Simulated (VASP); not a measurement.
# Al3N (P3m1) in VASP: a series of runs

Runs on Al3N. Level: PBE. Tasks: relaxation of cell and atoms, single point.

Everything below comes from runs of VASP 6.6.1. Logs are shortened: lines on timing, memory, paths and dates and some standing lists are left out, and cuts for length are marked.

### Step 1. The cell of the first run

It takes space group P3m1 (No. 156, trigonal). Conventional cell: a = 3.060 Å, b = 3.060 Å, c = 7.028 Å, α = 90.00°, β = 90.00°, γ = 120.00°. Within 2.5 Å of Al (site symmetry 3m) lie 3 N at 1.90 Å. Within 2.5 Å of Al (site symmetry 3m) lie 1 N at 1.90 Å. Al (site symmetry 3m) has 12 Al at 2.73 to 3.06 Å and 3 N at 3.52 Å within 3.6 Å. Within 2.5 Å of N (site symmetry 3m) lie 4 Al at 1.90 Å.

### Step 2. Relaxation of cell and atoms, PBE

INCAR

```
SYSTEM = Al3N
PREC     = Accurate       ! precision mode
ENCUT    = 600            ! plane-wave cutoff, eV
EDIFF    = 1E-7           ! SCF threshold, eV
ISMEAR   = 0              ! smearing method
SIGMA    = 0.1            ! smearing width, eV
LREAL    = .FALSE.        ! projectors in reciprocal space
LASPH    = .TRUE.         ! aspherical terms in the spheres
NELM     = 120            ! most SCF steps
ALGO     = Normal         ! electronic algorithm
ISIF     = 3              ! what is computed and relaxed
LWAVE    = .FALSE.        ! write WAVECAR
LCHARG   = .FALSE.        ! write CHGCAR
GGA      = PE             ! functional
IBRION   = 2              ! ionic algorithm
NSW      = 90             ! ionic steps
EDIFFG   = -0.04          ! ionic threshold
GGA_COMPAT= .FALSE.      
NELMIN   = 4
```

KPOINTS

```
Automatic mesh
0
G
  6 6 4
  0 0 0
```

POSCAR

```
Al3N
1.0
    3.0601783278      0.0000000000      0.0000000000
   -1.5300891639      2.6501921720      0.0000000000
    0.0000000000      0.0000000000      7.0279802826
Al N
3 1
Direct
    0.0000000000      0.0000000000      0.9984452663
    0.3333333333      0.6666666667      0.3675513208
    0.6666666667      0.3333333333      0.6641172400
    0.3333333333      0.6666666667      0.0968861729
```

Potentials or basis: VASP PAW PBE potentials, release 64 (Al, N).

Run with:

```console
$ cat potpaw_PBE.64/Al/POTCAR potpaw_PBE.64/N/POTCAR > POTCAR
$ mpirun -np 1 vasp_std > vasp.out
```

OUTCAR:

```text
SYSTEM = Al3N
   PREC = Accurate
   ENCUT = 600
   EDIFF = 1E-7
   ISMEAR = 0
   LREAL = .FALSE.
   LASPH = .TRUE.
   NELM = 120
   ISIF = 3
   GGA = PE
   IBRION = 2
   NSW = 90
   EDIFFG = -0.04
   NELMIN = 4

 ion  position               nearest neighbor table
   1  0.000  0.000  0.998-   4 1.90   4 1.90   4 1.90   3 2.94   3 2.94   3 2.94   2 3.14   2 3.14
                             2 3.14
   2  0.333  0.667  0.368-   4 1.90   3 2.73   3 2.73   3 2.73   1 3.14   1 3.14   1 3.14
   3  0.667  0.333  0.664-   2 2.73   2 2.73   2 2.73   1 2.94   1 2.94   1 2.94
   4  0.333  0.667  0.097-   1 1.90   1 1.90   1 1.90   2 1.90

  LATTYP: Found a hexagonal cell.
 ALAT       =     3.0601783278
 C/A-ratio  =     2.2965917439

  Lattice vectors:

 A1 = (   3.0601783278,   0.0000000000,   0.0000000000)
 A2 = (  -1.5300891639,   2.6501921720,   0.0000000000)
 A3 = (   0.0000000000,   0.0000000000,   7.0279802826)

Analysis of symmetry for initial positions (statically):
=====================================================================
 Subroutine PRICEL returns:
 Original cell was already a primitive cell.

 Routine SETGRP: Setting up the symmetry group for a
 hexagonal supercell.

 Subroutine GETGRP returns: Found  6 space group operations
 (whereof  6 operations were pure point group operations)
 out of a pool of 24 trial point group operations.

The static configuration has the point symmetry C_3v.

Analysis of symmetry for dynamics (positions and initial velocities):
=====================================================================
 Subroutine PRICEL returns:
 Original cell was already a primitive cell.

 Routine SETGRP: Setting up the symmetry group for a
 hexagonal supercell.

 Subroutine GETGRP returns: Found  6 space group operations
 (whereof  6 operations were pure point group operations)
 out of a pool of 24 trial point group operations.

The dynamic configuration has the point symmetry C_3v.

 Subroutine INISYM returns: Found  6 space group operations
 (whereof  6 operations are pure point group operations),
 and found     1 'primitive' translations

----------------------------------------------------------------------------------------

                                     Primitive cell

  volume of cell :      56.9973

  direct lattice vectors                    reciprocal lattice vectors
     3.060178328  0.000000000  0.000000000     0.326778342  0.188665564  0.000000000
    -1.530089164  2.650192172  0.000000000     0.000000000  0.377331127  0.000000000
     0.000000000  0.000000000  7.027980283     0.000000000  0.000000000  0.142288390

  length of vectors
     3.060178328  3.060178328  7.027980283     0.377331127  0.377331127  0.142288390

  position of ions in fractional coordinates (direct lattice)
     0.000000000  0.000000000  0.998445266
     0.333333333  0.666666667  0.367551321
     0.666666667  0.333333333  0.664117240
     0.333333333  0.666666667  0.096886173

  ion indices of the primitive-cell ions
   primitive index   ion index
                 1           1
                 2           2
                 3           3
                 4           4

----------------------------------------------------------------------------------------

 KPOINTS: Automatic mesh

Automatic generation of k-mesh.
 Grid dimensions read from file:
 generate k-points for:    6    6    4

 Generating k-lattice:

  Cartesian coordinates                     Fractional coordinates (reciprocal lattice)
     0.054463057  0.031444261  0.000000000     0.166666667 -0.000000000  0.000000000
     0.000000000  0.062888521  0.000000000     0.000000000  0.166666667  0.000000000
     0.000000000  0.000000000  0.035572098     0.000000000  0.000000000  0.250000000

  Length of vectors
     0.062888521  0.062888521  0.035572098

  Shift w.r.t. Gamma in fractional coordinates (k-lattice)
     0.000000000  0.000000000  0.000000000

 Subroutine IBZKPT returns following result:
 ===========================================

 Found     24 irreducible k-points:

 Following reciprocal coordinates:
            Coordinates               Weight
  0.000000  0.000000  0.000000      1.000000
  0.166667  0.000000  0.000000      6.000000
  0.333333 -0.000000  0.000000      6.000000
  0.500000  0.000000  0.000000      3.000000
  0.166667  0.166667  0.000000      6.000000
  0.333333  0.166667  0.000000     12.000000
[... 16 lines left out ...]
  0.333333  0.166667  0.500000     12.000000
  0.333333  0.333333  0.500000      2.000000
   k-points           NKPTS =     24   k-points in BZ     NKDIM =     24   number of bands    NBANDS=     11
   number of dos      NEDOS =    301   number of ions     NIONS =      4
   total plane-waves  NPLWV =  32256
   dimension x,y,z NGX =    24 NGY =   24 NGZ =   56
   dimension x,y,z NGXF=    48 NGYF=   48 NGZF=  112
   ions per type =               3   1
   NGX,Y,Z   is equivalent  to a cutoff of  13.04, 13.04, 13.25 a.u.
   NGXF,Y,Z  is equivalent  to a cutoff of  26.08, 26.08, 26.49 a.u.
 SYSTEM =  Al3N
   PREC   = accura    normal or accurate (medium, high low for compatibility)
   ISTART =      0    job   : 0-new  1-cont  2-samecut
   ICHARG =      2    charge: 1-file 2-atom 10-const
   ISPIN  =      1    spin polarized calculation?
   LNONCOLLINEAR =      F non collinear calculations
   LSORBIT =      F    spin-orbit coupling
   LASPH  =      T    aspherical Exc in radial PAW
   ENCUT  =  600.0 eV  44.10 Ry    6.64 a.u.   6.11  6.11 14.04*2*pi/ulx,y,z
   NELM   =    120;   NELMIN=  4; NELMDL= -5     # of ELM steps
   EDIFF  = 0.1E-06   stopping-criterion for ELM
   LREAL  =      F    real-space projection
   EDIFFG = -.4E-01   stopping-criterion for IOM
   NSW    =     90    number of steps for IOM
   IBRION =      2    ionic relax: 0-MD 1-quasi-New 2-CG
   NFREE  =      1    steps in history (QN), initial steepest desc. (CG)
   ISIF   =      3    stress and relaxation
   ISYM   =      2    0-nonsym 1-usesym 2-fastsym
   POTIM  = 0.5000    time-step for ionic-motion
   TEBEG  =    0.0;   TEEND  =   0.0 temperature during run
   PSTRESS=    0.0 pullay stress
   NELECT =      14.0000    total number of electrons
   NUPDOWN=      -1.0000    fix difference up-down
   EMIN   =  10.00;   EMAX   =-10.00  energy-range for DOS
   EFERMI =   0.00;   METHOD = LEGACY
   ISMEAR =     0;   SIGMA  =   0.10  broadening in eV -4-tet -1-fermi 0-gaus
   EFERMI_NEDOS =   21; number of points for ismear=-14 and -15
   IALGO  =     38    algorithm
   IMIX   =      4    mixing-type and parameters
     AMIX     =   0.40;   BMIX     =  1.00
     AMIX_MAG =   1.60;   BMIX_MAG =  1.00
  volume/ion in A,a.u.               =      14.25        96.16
  Fermi-wavevector in a.u.,A,eV,Ry     =   1.025257  1.937454 14.301783  1.051151
  Thomas-Fermi vector in A             =   2.159087
   LORBIT       =      0    0 simple, 1 ext, 2 COOP (PROOUT), +10 PAW based schemes
   GGA     = PE    functional components
   LHFCALC =     F    Hartree Fock is set to
   AEXX    =    0.0000 exact exchange contribution
   IVDW    =     0    specifies the selected vdW correction
   LEPSILON=     F    determine dielectric tensor
   LRPA    =     F    only Hartree local field effects (RPA)
 conjugate gradient relaxation of ions
 non-spin polarized calculation
 Gauss-broadening in eV      SIGMA  =   0.10
  energy-cutoff  :      600.00
  volume of cell :       57.00
 maximum number of plane-waves:      1926
   NGX = 13   NGY = 13   NGZ = 29

--------------------------------------- Ionic step        1  -------------------------------------------

 number of electron      13.9999999 magnetization

 Free energy of the ion-electron system (eV)
  ---------------------------------------------------
  ext. energy  EPLUGINS =         0.00000000
  ---------------------------------------------------
  free energy    TOTEN  =       -21.31905343 eV

  energy without entropy =      -21.30355215  energy(sigma->0) =      -21.31130279

------------------------ aborting loop because EDIFF is reached ----------------------------------------

  FORCE on cell =-STRESS in cart. coord.  units (eV):
  Direction    XX          YY          ZZ          XY          YZ          ZX
  --------------------------------------------------------------------------------------
  -------------------------------------------------------------------------------------
  Total       -0.6233324     -0.6233324      1.6599788      0.0000000      0.0000000      0.0000000
  in kB      -17.5216769    -17.5216769     46.6614790      0.0000000      0.0000000      0.0000000
  external PRESSURE =       3.8727084 kB  Pullay stress =       0.0000000 kB
[... 289 lines left out ...]
  energy  without entropy=      -21.3771442839  energy(sigma->0) =      -21.37967131

--------------------------------------- Ionic step        9  -------------------------------------------

 number of electron      14.0000000 magnetization

 Free energy of the ion-electron system (eV)
  ---------------------------------------------------
  ext. energy  EPLUGINS =         0.00000000
  ---------------------------------------------------
  free energy    TOTEN  =       -21.38264209 eV

  energy without entropy =      -21.37755340  energy(sigma->0) =      -21.38009775

 E-fermi :   7.8308     XC(G=0): -10.2469

 val. band max:        7.8300245925   @ k =   0.3333   0.3333   0.5000
 cond. band min:       7.8910127279   @ k =   0.1667   0.1667   0.2500
 fundamental gap:      0.0609881354
 Fermi energy:         7.8308462847

 k-point     1 :       0.0000    0.0000    0.0000
  band No.  band energies     occupation
      1      -9.1967      2.00000
      2      -2.0327      2.00000
      3      -1.1084      2.00000
      4       4.1996      2.00000
      5       5.0677      2.00000
      6       5.0677      2.00000
      7       5.5355      2.00000
      8      12.9489      0.00000
      9      13.2405      0.00000
     10      16.5497      0.00000
     11      16.5497      0.00000
[... 351 lines left out ...]
  FREE ENERGIE OF THE ION-ELECTRON SYSTEM (eV)
  ---------------------------------------------------
  free  energy   TOTEN  =       -21.3826420925 eV

  energy  without entropy=      -21.3775534045  energy(sigma->0) =      -21.38009775

 reached required accuracy - stopping structural energy minimisation
```

It took 59 s on 1 thread of Intel Xeon 8481C, shared host; peak memory 0.18 GiB.

Results:

```yaml
Free_energy: -21.3826 eV
Relaxed_volume: 14.35 Å³/atom
Relaxed_cell: a = 3.019 Å, b = 3.019 Å, c = 7.274 Å, α = 90.00°, β = 90.00°, γ = 120.00°
Space_group_after_relaxing_to_0.1_Å: P3m1 (No. 156)
Energy_gained_by_relaxing: 15.9 meV/atom
Ionic_steps: 9
Pressure_after_relaxing: 0.0 GPa
Largest_force_after_relaxing: 0.038 eV/Å
Band_gap_on_the_k_mesh: zero (bands 7 and 8 overlap by 1.84 eV)
```

Forces on the atoms (eV/Å):
```
Al   0.000  0.000  0.016
Al   0.000  0.000  0.022
Al   0.000  0.000 -0.038
N    0.000  0.000 -0.001
```

Stress tensor (GPa, compression positive):
```
-0.01  0.00  0.00
 0.00 -0.01  0.00
 0.00  0.00  0.12
```

Step by step:
```csv
step,energy change (eV),largest force (eV/Å),pressure (GPa),volume (Å³)
1,0.0000,0.4256,0.39,57.00
2,-0.0494,0.2895,-0.10,57.27
3,-0.0594,0.2043,-0.29,57.38
4,-0.0557,0.1830,-0.52,57.59
5,-0.0616,0.1793,-0.40,57.46
6,-0.0616,0.1795,-0.39,57.45
7,-0.0629,0.0726,0.58,57.14
8,-0.0631,0.0589,0.28,57.23
9,-0.0636,0.0380,0.03,57.41
```

Final structure:
```
CELL_PARAMETERS angstrom
3.01882 0.00000 0.00000
-1.50941 2.61437 0.00000
0.00000 0.00000 7.27396
ATOMIC_POSITIONS crystal
Al 0.00000 0.00000 0.00189
Al 0.33333 0.66667 0.36131
Al 0.66667 0.33333 0.66579
N 0.33333 0.66667 0.09800
```

Levels at points of the mesh, in eV from the Fermi level:
| k point | band 4 | band 5 | band 6 | band 7 | band 8 | band 9 | band 10 | band 11 |
| --- | --- | --- | --- | --- | --- | --- | --- | --- |
| (0.00, 0.00, 0.00) | -3.63 | -2.76 | -2.76 | -2.30 | 5.12 | 5.41 | 8.72 | 8.72 |
| (0.50, 0.00, 0.00) | -4.68 | -4.30 | -3.76 | -2.82 | 0.07 | 2.06 | 2.98 | 4.82 |
| (0.00, 0.00, 0.50) | -6.60 | -2.76 | -2.76 | 0.50 | 2.50 | 7.06 | 9.01 | 9.01 |
| (0.50, 0.00, 0.50) | -4.87 | -3.79 | -3.76 | -1.45 | -1.32 | 0.78 | 3.89 | 4.60 |

Caveat: the k points lie up to 0.40 Å⁻¹ apart in the final cell, too coarse for converged energies and pressures of a metal.

### Step 3. Single point, PBE

This run uses another cell than the first one, of 14.36 Å³/atom.

INCAR

```
PREC = Accurate
ENCUT = 600
EDIFF = 1E-6
ISMEAR = 0
SIGMA = 0.1
LREAL = False
LASPH = True
NELM = 120
ALGO = Normal
ISIF = 2
LWAVE = False
LCHARG = False
GGA = PE
NBANDS = 15
GGA_COMPAT = False
```

KPOINTS

```
regular mesh
0
Gamma
  6 6 4
```

POSCAR

```
Al3N
1.0
    3.0194507155      0.0000000000      0.0000000000
   -1.5097253577      2.6149210251      0.0000000000
    0.0000000000      0.0000000000      7.2763343380
Al N
3 1
Direct
    0.0000000000      0.0000000000      1.0020485954
    0.3333333333      0.6666666667      0.3615394720
    0.6666666667      0.3333333333      0.6650817827
    0.3333333333      0.6666666667      0.0983301499
```

Potentials or basis: VASP PAW PBE potentials, release 64 (Al, N).

Run with:

```console
$ cat potpaw_PBE.64/Al/POTCAR potpaw_PBE.64/N/POTCAR > POTCAR
$ mpirun -np 1 vasp_std > vasp.out
```

Run time: 12 s. Hardware: 1 thread of Intel Xeon 8481C, shared host; peak memory 0.18 GiB.

The run converged. Its results:

| Quantity | Value |
| --- | --- |
| Free energy | -21.3829 eV |
| Pressure | 0.0 GPa |
| Largest force | 0.021 eV/Å |
| Band gap on the k mesh | zero (bands 7 and 8 overlap by 1.83 eV) |

Forces in eV/Å, atoms in the order of the input:
```
Al   0.000  0.000  0.021
Al   0.000  0.000 -0.003
Al   0.000  0.000  0.003
N    0.000  0.000 -0.020
```

Stress tensor (GPa, compression positive):
```
-0.09  0.00  0.00
 0.00 -0.09  0.00
 0.00  0.00  0.03
```

Levels at points of the mesh, in eV from the Fermi level:
```
           k point  band 5  band 6  band 7  band 8  band 9  band 10
(0.00, 0.00, 0.00)   -2.76   -2.76   -2.30    5.11    5.40     8.71
(0.50, 0.00, 0.00)   -4.31   -3.76   -2.81    0.07    2.06     2.98
(0.00, 0.00, 0.50)   -2.76   -2.76    0.50    2.49    7.05     8.99
(0.50, 0.00, 0.50)   -3.80   -3.76   -1.45   -1.31    0.78     3.89
```

Caveat: the k points lie up to 0.40 Å⁻¹ apart, too coarse for converged energies and pressures of a metal.

The gap in the log of VASP goes by the Fermi energy; the results here count the filled bands.